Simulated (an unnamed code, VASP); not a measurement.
Given: the input of a run of the unnamed code on Fe2Ge.

input.yaml

```yaml
crystal:
  lattice:
    - [4.0770117226, 0.0, 0.0]
    - [-2.0385058613, 3.5307957234, 0.0]
    - [0.0, 0.0, 4.9410578639]
  atoms:
    - { symbol: Ge, position: [0.3333333333, 0.6666666667, 0.75] }
    - { symbol: Ge, position: [0.6666666667, 0.3333333333, 0.25] }
    - { symbol: Fe, position: [0.3333333333, 0.6666666667, 0.25], spin: 3.0 }
    - { symbol: Fe, position: [0.6666666667, 0.3333333333, 0.75], spin: 3.0 }
    - { symbol: Fe, position: [0.0, 0.0, 0.5], spin: 3.0 }
    - { symbol: Fe, position: [0.0, 0.0, 0.0], spin: 3.0 }
kpoints:
  mp_grid: { grid: [8, 8, 6] }
scf:
  occupations: { method: fermi_dirac, width: 0.05 }
hamiltonian:
  xc: pbesol
  pseudopotentials: { kind: all_electron, lapw: { basis_error: 0.001 } }
magnetization:
  spin_polarized: true
output:
  forces: true
  stress: true
  eigenvalues: true
```

Potentials or basis: all-electron LAPW, scalar-relativistic.

Run with:

```sh
$ dft run input.yaml --threads 4 --pin off --max-ram 14336MiB --backend cpu --events-out ev --progress --plain --runs-dir out
```

**Question.** Translate it to VASP 6.6.1. Potentials there: VASP PAW PBE potentials, release 64 (Ge_d, Fe).

**Answer.** As run (the cutoff follows the program's own potentials):

INCAR

```
  ALGO = Normal
  EDIFF = 1E-6
  ENCUT = 520
  GGA = PS
  ISIF = 2
  ISMEAR = -1
  ISPIN = 2
  LASPH = T
  LCHARG = F
  LMAXMIX = 4
  LORBIT = 11
  LREAL = F
  LWAVE = F
  MAGMOM = 0 0 3 3 3 3
  NBANDS = 43
  NELM = 150
  PREC = Accurate
  SIGMA = 0.05
```

KPOINTS

```
k-points
0
Gamma
  8 8 6
```

POSCAR

```
Fe2Ge
1.0
    4.0770117226      0.0000000000      0.0000000000
   -2.0385058613      3.5307957234      0.0000000000
    0.0000000000      0.0000000000      4.9410578639
Ge Fe
2 4
Direct
    0.3333333333      0.6666666667      0.7500000000
    0.6666666667      0.3333333333      0.2500000000
    0.3333333333      0.6666666667      0.2500000000
    0.6666666667      0.3333333333      0.7500000000
    0.0000000000      0.0000000000      0.5000000000
    0.0000000000      0.0000000000      0.0000000000
```

Potentials or basis: VASP PAW PBE potentials, release 64 (Ge_d, Fe).

The run is started by

```console
$ cat potpaw_PBE.64/Ge_d/POTCAR potpaw_PBE.64/Fe/POTCAR > POTCAR
$ mpirun -np 1 vasp_std > vasp.out
```

Both were run:

|  | VASP | unnamed code | unnamed code less VASP |
| --- | --- | --- | --- |
| gap on the k mesh at the Fermi level (eV) | none | none | - |
| pressure (GPa) | -2.6 | -2.9 | -0.32 |
| traceless stress, the component that is largest in VASP (GPa) | -0.11 | 0.05 | +0.160 |
| net moment per atom (μB) | 1.19 | 1.19 | -0.001 |
| size of the moment on the site where the two differ most (μB) | 2.29 | 2.32 | +0.021 |

VASP's potentials were made for PBE, not for PBEsol. Site moments also hang on the region over which each program counts them. A gap of «none» marks a metal or a gap that the smearing closes. The unnamed code ran all-electron here, and VASP with PAW potentials.

Cost of the runs:

|  | unnamed code | VASP |
| --- | --- | --- |
| wall time | 52 s | not given |
| run on | 4 threads | 1 core |
| processor | Arm Neoverse V2 | AMD EPYC 7R43 (Zen 3) |
| launch command | `dft run input.yaml --threads 4 --pin off --max-ram 14336MiB --backend cpu --events-out ev --progress --plain --runs-dir out` | `mpirun -np 1 vasp_std > vasp.out` |

Each time is that of a single run on a host shared with other jobs, which can slow it. A run may also have computed things that aren't shown. The unnamed code was a development build.
